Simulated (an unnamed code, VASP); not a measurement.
# One calculation of Pt2C, two programs

```
Pt C
1.0
     0.00000    4.43586    4.43586
     4.43586    0.00000    4.43586
     4.43586    4.43586    0.00000
Pt C
4 2
Direct
  0.62500 0.62500 0.62500
  0.62500 0.62500 0.12500
  0.62500 0.12500 0.62500
  0.12500 0.62500 0.62500
  0.75000 0.75000 0.75000
  0.50000 0.50000 0.50000
```

Alike in both runs: functional PBE; k mesh 8 × 8 × 8; occupations gaussian, width 0.1 eV; no spin polarisation.

The unnamed code relaxed the structure, and its values are those at the end. VASP's run is a single point on that final structure, the one shown.

|  | VASP | unnamed code |
| --- | --- | --- |
| version | VASP 6.6.1 | unnamed code |
| potentials or method | VASP PAW PBE potentials, release 64 (Pt, C) | scalar-relativistic, plane waves, PAW |
| plane-wave cutoff (eV) | 600 | 499 |
| valence electrons in the cell | 48 | 80 |

```tsv
	VASP	unnamed code	unnamed code less VASP
gap on the k mesh at the Fermi level (eV)	none	none	-
pressure (GPa)	0.2	0.0	-0.23
```

A gap of «none» marks a metal or a gap that the smearing closes. VASP's potentials hold 48 valence electrons a cell and the unnamed code's 80, so a difference there can come from the potentials and not from the codes.

Neither program's run includes spin-orbit coupling.

Run times:

|  | unnamed code | VASP |
| --- | --- | --- |
| wall time | 46 s | not given |
| run on | 1 thread | 1 core |
| processor | Arm Neoverse V2 | Intel Xeon 8259CL |
| launch command | `dft run input.yaml --threads 1 --pin off --max-ram 2560MiB --backend cpu --events-out ev --progress --plain --runs-dir out` | `mpirun -np 1 vasp_std > vasp.out` |

Each run was timed once on a shared host, so it is rough. The unnamed code's time covers its whole relaxation, of 3 steps. The unnamed code was a development build.
